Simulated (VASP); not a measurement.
A run of VASP 6.6.1:

The input INCAR:

```
PREC = Accurate
ENCUT = 520
EDIFF = 1E-8
ISMEAR = -1
SIGMA = 0.05
LREAL = F
LASPH = T
NELM = 100
ALGO = Normal
ISIF = 2
LWAVE = F
LCHARG = F
GGA = PE
LEFG = T
NBANDS = 12
```

Contents of KPOINTS:

```
Automatic mesh
0
Gamma
  14 14 14
```

File POSCAR:

```
Th
1.0
    0.0000000000      2.5811622536      2.4658855000
    2.5811622536      0.0000000000      2.4658855000
    2.5811622536      2.5811622536      0.0000000000
Th
1
Direct
    0.0000000000      0.0000000000      0.0000000000
```

Potentials or basis: VASP PAW PBE potentials, release 64 (Th).

Launch:

```console
$ cat potpaw_PBE.64/Th/POTCAR > POTCAR
$ mpirun -np 1 vasp_std > vasp.out
```

Hardware: 1 thread of AMD EPYC 9R45 (Zen 5), on a shared host.

How long does it take, and how much memory?

Run time: 73 s on 1 thread of AMD EPYC 9R45 (Zen 5), on a shared host, peak memory 0.23 GiB. Counts: scf iterations 16, k points 244.
